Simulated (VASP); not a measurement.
SnP5:

```
CELL_PARAMETERS angstrom
3.85785 0.00000 0.00000
0.00000 3.85785 0.00000
0.00000 0.00000 8.41868
ATOMIC_POSITIONS crystal
Sn 0.00000 0.00000 0.50000
P 0.50000 0.50000 0.87339
P 0.50000 0.50000 0.12661
P 0.50000 0.50000 0.50000
P 0.00000 0.50000 0.00000
P 0.50000 0.00000 0.00000
```

The cell was generated, and may not be a known phase.

| Quantity | Value |
| --- | --- |
| Program | VASP 6.6.1 |
| Task | relaxation of cell and atoms |
| Functional | PBE |
| Potentials or basis | VASP PAW PBE potentials, release 64 (Sn_d, P) |
| Cutoff | 500 eV |
| k mesh | 4 × 4 × 2 |
| Occupations | gaussian, width 0.1 eV |
| Spin | no spin polarisation |

At the start: pressure 12.3 GPa; volume 20.88 Å³/atom.

Task: Where does the relaxation end?

Result: Over 23 steps the energy falls by 319.0 meV/atom and the volume is 20.04 Å³/atom (-4.0 %); space group P4/mmm (No. 123, to 0.1 Å) before and after.

Step by step:
```
step  energy change (eV)  largest force (eV/Å)  pressure (GPa)  volume (Å³)
   1              0.0000                3.8256           12.32       125.30
   2             -0.3724                1.5327           -5.94       156.72
   3             -0.8720                0.4227            0.11       141.00
   4             -0.8725                0.3721            0.29       140.68
   5             -0.9447                0.2485           -0.87       142.53
   6             -0.9471                0.3838           -1.08       142.89
   7             -0.9853                0.6327           -0.86       140.38
   8             -1.1982                1.7153           -0.34       132.85
   9             -1.6222                2.9963            3.61       117.82
  10             -1.6322                2.8767            2.56       119.98
  11             -1.6315                2.9548            3.14       118.74
  12             -1.6356                2.9308            3.21       118.55
  13             -1.6450                2.8555            3.43       117.96
  14             -1.6504                2.6844            3.92       116.79
  15             -1.6625                2.6065            3.83       116.85
  16             -1.6968                2.3780            3.54       117.06
  17             -1.7566                1.9441            3.00       117.49
  18             -1.8438                1.1819            1.98       118.33
  19             -1.9125                0.0626            0.23       120.02
  20             -1.9132                0.0186            0.08       120.18
  21             -1.9132                0.0514            0.02       120.25
  22             -1.9134                0.0450            0.02       120.25
  23             -1.9138                0.0258            0.02       120.26
```

Final structure:
```
Sn P
1.0
     4.11151    0.00000    0.00000
     0.00000    4.11151    0.00000
     0.00000    0.00000    7.11407
Sn P
1 5
Direct
  0.00000 0.00000 0.50000
  0.50000 0.50000 0.83131
  0.50000 0.50000 0.16869
  0.50000 0.50000 0.50000
  0.00000 0.50000 0.00000
  0.50000 0.00000 0.00000
```

Caveat: the k points lie up to 0.44 Å⁻¹ apart in the final cell, too coarse for converged energies and pressures of a metal; a cell axis changed by over 15 % at a fixed basis, so the end point is rough; an odd number of electrons without spin polarisation forces a metal; a magnetic or distorted state may lie lower.

Time and hardware: the PBE cell relaxation behind this (6 atoms in its input) took 4.1 min of wall time on one MPI rank of Intel Xeon 6975P-C (Granite Rapids). Command: `mpirun -np 1 vasp_std > vasp.out`. The host was shared with other jobs.
